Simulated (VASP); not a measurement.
Input of a VASP 6.6.1 run:

INCAR

```
ALGO = Normal
EDIFF = 1E-6
ENCUT = 500
GGA = PE
GGA_COMPAT = False
ISIF = 2
ISMEAR = 0
LASPH = True
LCHARG = True
LELF = True
LREAL = False
LVHAR = True
LWAVE = False
NBANDS = 25
NELM = 120
PREC = Accurate
SIGMA = 0.15
```

KPOINTS

```
k-points
0
Gamma
  8 8 8
```

Contents of POSCAR:

```
As2Se
1.0
   -3.5399917820      3.5399917820      2.6394969449
    3.5399917820     -3.5399917820      2.6394969449
    3.5399917820      3.5399917820     -2.6394969449
As Se
4 2
Direct
    0.8750000000      0.1250000000      0.7500000000
    0.3750000000      0.1250000000      0.2500000000
    0.8750000000      0.6250000000      0.7500000000
    0.8750000000      0.1250000000      0.2500000000
    0.5000000000      0.5000000000      0.0000000000
    0.2500000000      0.7500000000      0.5000000000
```

Potentials or basis: VASP PAW PBE potentials, release 64 (As, Se).

The run is started by

```sh
$ cat potpaw_PBE.64/As/POTCAR potpaw_PBE.64/Se/POTCAR > POTCAR
$ mpirun -np 1 vasp_std > vasp.out
```

(1) Predict the band gap on the k mesh.

(2) Predict the pressure.

Results:

(1) zero (bands 16 and 17 overlap by 0.41 eV).

(2) 0.1 GPa.

Cost: the PBE single point behind this (6 atoms in its input) took 3 min of wall time on one MPI rank of Intel Xeon 8481C. The host was shared with other jobs.
